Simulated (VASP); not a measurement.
## Ti: single point with PBE

Crystal: Ti.

```
Ti
1.0
     2.93876    0.00000    0.00000
    -1.46938    2.54504    0.00000
     0.00000    0.00000    4.64926
Ti
2
Cartesian
  0.0000 1.6967 1.1623
  1.4694 0.8483 3.4869
```

| Quantity | Value |
| --- | --- |
| Program | VASP 6.6.1 |
| Task | single point |
| Functional | PBE |
| Potentials or basis | VASP PAW PBE potentials, release 64 (Ti_sv) |
| Cutoff | 500 eV |
| k mesh | 18 × 18 × 10 |
| Occupations | gaussian, width 0.1 eV |
| Spin | no spin polarisation |

- Pressure: -0.3 GPa
- Band gap on the k mesh: zero (bands 12 and 13 overlap by 1.10 eV)

Levels at points of the mesh, in eV from the Fermi level:
```
           k point  band 8  band 9  band 10  band 11  band 12  band 13  band 14  band 15  band 16  band 17
(0.00, 0.00, 0.00)  -32.72   -6.22    -2.70     0.76     0.76     0.77     0.88     1.26     1.26     1.60
(0.50, 0.00, 0.00)  -32.79   -2.36    -2.16    -1.85    -0.65     0.46     0.62     1.17     3.32     3.55
(0.00, 0.00, 0.50)  -32.77   -4.36    -4.36     0.08     0.08     0.67     0.67     0.67     0.67     2.78
(0.50, 0.00, 0.50)  -32.88   -2.55    -2.55    -0.82    -0.82     1.31     1.31     1.71     1.71     3.46
```

Wall time 70 s on 1 thread of Intel Xeon 8481C, with other jobs on the host, peak memory 0.24 GiB.
